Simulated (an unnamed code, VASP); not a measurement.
## WS2: VASP beside the unnamed code

```
CELL_PARAMETERS angstrom
3.12385 0.00000 0.00000
-1.56192 2.70533 0.00000
0.00000 0.00000 25.06982
ATOMIC_POSITIONS crystal
S 0.33333 0.66667 0.58375
S 0.33333 0.66667 0.71030
W 0.66667 0.33333 0.64769
```

Alike in both runs: task single point; functional PBEsol; dispersion D3(BJ); k mesh 12 × 12 × 1; occupations gaussian, width 0.04 eV; no spin polarisation.

```csv
,VASP,unnamed code
version,VASP 6.6.1,unnamed code
potentials or method,"VASP PAW PBE potentials, release 64 (S, W_sv), cutoff 400 eV","scalar-relativistic, plane waves, PAW"
valence electrons in the cell,26,26
```

|  | VASP | unnamed code | unnamed code less VASP |
| --- | --- | --- | --- |
| gap on the k mesh at the Fermi level (eV) | 1.93 | 1.93 | 0.000 |
| least direct gap on the mesh (eV) | 2.08 | 2.07 | -0.004 |
| rms of the force components (eV/Å) | 0.255 | 0.260 | +0.0045 |

VASP's potentials were made for PBE, not for PBEsol, and the unnamed code warns of the same on its side. The unnamed code's warnings: xc potential rough in thin density.

Spin-orbit coupling is off throughout.

Time and hardware:

|  | VASP | unnamed code |
| --- | --- | --- |
| wall time | not given | 5.4 s |
| run on | 1 core | 2 threads |
| processor | Intel Xeon Platinum 8375C (Ice Lake) | Intel Xeon Platinum 8375C (Ice Lake) |
| launch command | `mpirun -np 1 vasp_std > vasp.out` | `dft run input.yaml --threads 2 --pin off --max-ram 5120MiB --backend cpu --events-out ev --progress --plain --runs-dir out` |

Each time is that of a single run on a host shared with other jobs, which can slow it. A time includes anything else that the run computed. The unnamed code was a development build.
